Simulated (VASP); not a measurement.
AcS, 4 atoms in the cell. Symmetry: P6_3/mmc, No. 194, hexagonal system. The conventional cell has a = 4.090 Å, b = 4.090 Å, c = 7.665 Å, α = 90.00°, β = 90.00°, γ = 120.00°. Within 4.1 Å of Ac (site symmetry -3m) lie 6 S at 3.04 Å and 8 Ac at 3.83 to 4.09 Å. Within 4.1 Å of S (site symmetry -6m2) lie 6 Ac at 3.04 Å and 6 S at 4.09 Å. 

- Program: VASP 6.6.1
- Task: single point
- Functional: PBEsol
- Potentials or basis: VASP PAW PBE potentials, release 64 (Ac, S)
- Cutoff: 520 eV
- k mesh: 10 × 10 × 4
- Occupations: gaussian, width 0.05 eV
- Spin: no spin polarisation
- Dipole correction: no
- Further INCAR settings: ALGO = Normal; EDIFF = 1e-06; NBANDS = 25

Potentials or basis: VASP PAW PBE potentials, release 64 (Ac, S).

The run is started by

```bash
$ cat potpaw_PBE.64/Ac/POTCAR potpaw_PBE.64/S/POTCAR > POTCAR
$ mpirun -np 1 vasp_std > vasp.out
```

Hardware: 1 thread of Intel(R) Xeon(R) Platinum 8488C (Sapphire Rapids), on a shared host.

Task: How long does it take, and how much memory?

Result: It took 2 min on 1 thread of Intel(R) Xeon(R) Platinum 8488C (Sapphire Rapids), on a shared host, peak memory 0.29 GiB. Counts: scf iterations 13, k points 42.
